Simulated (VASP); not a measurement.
# KCl (P6_3/mmc) in VASP: notebook, part 2 of 2

VASP 6.6.1.

## Step 4: Single point, PBEsol

Input file INCAR:

```
SYSTEM = KCl
PREC = Accurate
ENCUT = 500
EDIFF = 1E-6
ISMEAR = 0
SIGMA = 0.01
LREAL = .FALSE.
LASPH = .TRUE.
NELM = 120
ALGO = Normal
ISIF = 2
LWAVE = .FALSE.
LCHARG = .FALSE.
GGA = PS
NBANDS = 24
GGA_COMPAT = .FALSE.
```

Input file KPOINTS:

```
regular mesh
0
G
  3 3 2
  0 0 0
```

Input file POSCAR:

```
KCl
1.0
    4.3400788661      0.0000000000      0.0000000000
   -2.1700394331      3.7586185525      0.0000000000
    0.0000000000      0.0000000000      7.6359739997
K Cl
2 2
Direct
    0.0000000000      0.0000000000      0.0000000000
    0.0000000000      0.0000000000      0.5000000000
    0.3333333333      0.6666666667      0.2500000000
    0.6666666667      0.3333333333      0.7500000000
```

Potentials or basis: VASP PAW PBE potentials, release 64 (K_sv, Cl).

The run is started by

```sh
cat potpaw_PBE.64/K_sv/POTCAR potpaw_PBE.64/Cl/POTCAR > POTCAR
mpirun -np 1 vasp_std > vasp.out
```

OUTCAR:

```text
SYSTEM = KCl
   PREC = Accurate
   ENCUT = 500
   EDIFF = 1E-6
   ISMEAR = 0
   LREAL = .FALSE.
   LASPH = .TRUE.
   NELM = 120
   ISIF = 2
   GGA = PS

 ion  position               nearest neighbor table
   1  0.000  0.000  0.000-   3 3.15   4 3.15   4 3.15   3 3.15   4 3.15   3 3.15
   2  0.000  0.000  0.500-   3 3.15   4 3.15   4 3.15   3 3.15   4 3.15   3 3.15
   3  0.333  0.667  0.250-   1 3.15   2 3.15   1 3.15   2 3.15   1 3.15   2 3.15
   4  0.667  0.333  0.750-   1 3.15   2 3.15   1 3.15   2 3.15   1 3.15   2 3.15

  LATTYP: Found a hexagonal cell.
 ALAT       =     4.3400788661
 C/A-ratio  =     1.7594090419

  Lattice vectors:

 A1 = (   4.3400788661,   0.0000000000,   0.0000000000)
 A2 = (  -2.1700394331,   3.7586185525,   0.0000000000)
 A3 = (   0.0000000000,   0.0000000000,   7.6359739997)

Analysis of symmetry for initial positions (statically):
=====================================================================
 Subroutine PRICEL returns:
 Original cell was already a primitive cell.

 Routine SETGRP: Setting up the symmetry group for a
 hexagonal supercell.

[... 151 lines left out ...]

  energy without entropy =      -13.92771510  energy(sigma->0) =      -13.92771510

 E-fermi :  -1.7254     XC(G=0):  -7.7149

 val. band max:       -1.8288955597   @ k =   0.0000   0.0000   0.0000
 cond. band min:       3.1352393614   @ k =   0.0000   0.0000   0.0000
 fundamental gap:      4.9641349211
 Fermi energy:        -1.7253747689

 k-point     1 :       0.0000    0.0000    0.0000
  band No.  band energies     occupation
      1     -29.0483      2.00000
      2     -29.0263      2.00000
      3     -14.2284      2.00000
      4     -13.9761      2.00000
      5     -12.5751      2.00000
      6     -12.5751      2.00000
[... 151 lines left out ...]
     23       8.0046      0.00000
     24       8.0526      0.00000

------------------------ aborting loop because EDIFF is reached ----------------------------------------

  FORCE on cell =-STRESS in cart. coord.  units (eV):
  Direction    XX          YY          ZZ          XY          YZ          ZX
  --------------------------------------------------------------------------------------
  -------------------------------------------------------------------------------------
  Total       -0.2350610     -0.2350610     -0.2959262      0.0000000     -0.0000000      0.0000000
  in kB       -3.0234365     -3.0234365     -3.8063057      0.0000000     -0.0000000      0.0000000
  external PRESSURE =      -3.2843929 kB  Pullay stress =       0.0000000 kB

 VOLUME and BASIS-vectors are now :
 -----------------------------------------------------------------------------
  energy-cutoff  :      500.00
  volume of cell :      124.56
      direct lattice vectors                 reciprocal lattice vectors
     4.340078866  0.000000000  0.000000000     0.230410560  0.133027599  0.000000000
    -2.170039433  3.758618553  0.000000000     0.000000000  0.266055197  0.000000000
     0.000000000  0.000000000  7.635974000     0.000000000  0.000000000  0.130959063

 POSITION                                       TOTAL-FORCE (eV/Angst)
 -----------------------------------------------------------------------------------
      0.00000      0.00000      0.00000         0.000000      0.000000     -0.000000
      0.00000      0.00000      3.81799         0.000000      0.000000     -0.000000
     -0.00000      2.50575      1.90899        -0.000000     -0.000000      0.000000
      2.17004      1.25287      5.72698         0.000000      0.000000     -0.000000
 -----------------------------------------------------------------------------------
    total drift:                                0.000000     -0.000000      0.000000

  FREE ENERGIE OF THE ION-ELECTRON SYSTEM (eV)
  ---------------------------------------------------
  free  energy   TOTEN  =       -13.9277150976 eV

  energy  without entropy=      -13.9277150976  energy(sigma->0) =      -13.92771510
```

OSZICAR:

```text
N       E                     dE             d eps       ncg     rms          rms(c)
DAV:   1     0.231487875428E+03    0.23149E+03   -0.14129E+04   288   0.115E+03
DAV:   2     0.271105566438E+01   -0.22878E+03   -0.22008E+03   384   0.305E+02
DAV:   3    -0.140786739898E+02   -0.16790E+02   -0.16724E+02   480   0.705E+01
DAV:   4    -0.144302878555E+02   -0.35161E+00   -0.35100E+00   408   0.103E+01
DAV:   5    -0.144437589371E+02   -0.13471E-01   -0.13470E-01   432   0.151E+00    0.456E+00
DAV:   6    -0.139346924712E+02    0.50907E+00   -0.93250E-01   344   0.402E+00    0.373E+00
DAV:   7    -0.139037887041E+02    0.30904E-01   -0.25607E-01   352   0.222E+00    0.232E+00
DAV:   8    -0.139261755473E+02   -0.22387E-01   -0.54050E-02   392   0.131E+00    0.434E-01
DAV:   9    -0.139260384862E+02    0.13706E-03   -0.67422E-03   400   0.378E-01    0.128E-01
DAV:  10    -0.139276425648E+02   -0.16041E-02   -0.18359E-03   320   0.259E-01    0.260E-02
DAV:  11    -0.139277041336E+02   -0.61569E-04   -0.92896E-05   392   0.468E-02    0.238E-02
DAV:  12    -0.139277114534E+02   -0.73199E-05   -0.29266E-05   344   0.266E-02    0.477E-03
DAV:  13    -0.139277147498E+02   -0.32963E-05   -0.70354E-06   328   0.134E-02    0.242E-03
DAV:  14    -0.139277150976E+02   -0.34781E-06   -0.20866E-07   280   0.255E-03
   1 F= -.13927715E+02 E0= -.13927715E+02  d E =-.180192E-49
```

stdout:

```text
POSCAR found type information on POSCAR K Cl
 POSCAR found :  2 types and       4 ions
 scaLAPACK will be used
 -----------------------------------------------------------------------------
|                                                                             |
|                                                                             |
|     You enforced a specific xc type in the INCAR file but a different       |
|     I HOPE YOU KNOW WHAT YOU ARE DOING!                                     |
|                                                                             |
 -----------------------------------------------------------------------------

 LDA part: xc-table for (Slater+PW92), standard interpolation
 POSCAR, INCAR and KPOINTS ok, starting setup
 FFT: planning ... GRIDC
 FFT: planning ... GRID_SOFT
 FFT: planning ... GRID
 WAVECAR not read
 entering main loop
```

Wall time 22 s (1 thread of AMD EPYC 7R43 (Zen 3), shared host); peak memory 0.19 GiB.

Results:

```yaml
Free_energy: -13.9277 eV
Pressure: -0.3 GPa
Band_gap_on_the_k_mesh: 4.96 eV
```

Stress tensor (GPa, compression positive):
```
-0.30  0.00  0.00
 0.00 -0.30  0.00
 0.00  0.00 -0.38
```

Caveat: the k points lie up to 0.56 Å⁻¹ apart; the PAW data sets were made with another functional, which shifts forces and pressure a little.

## Step 5: Overview

| level | potentials or basis | gap on the mesh (eV) | pressure (GPa) |
| --- | --- | --- | --- |
| LDA | VASP PAW LDA potentials, release 64 (K_sv, Cl) | 4.68 | -1.9 |
| PBE | VASP PAW PBE potentials, release 64 (K_sv, Cl) | 5.12 | 0.8 |
| PBEsol | VASP PAW PBE potentials, release 64 (K_sv, Cl) | 4.96 | -0.3 |

Alike in all rows: task single point; no spin polarisation; cell as given; k mesh 3 × 3 × 2; cutoff (eV) 500; smearing gaussian 0.01 eV.

Caveats: all runs use coarse meshes; the PAW data sets were made with another functional, which shifts forces and pressure a little (at least some runs).

Absolute energies hang on the potentials; compare differences alone.
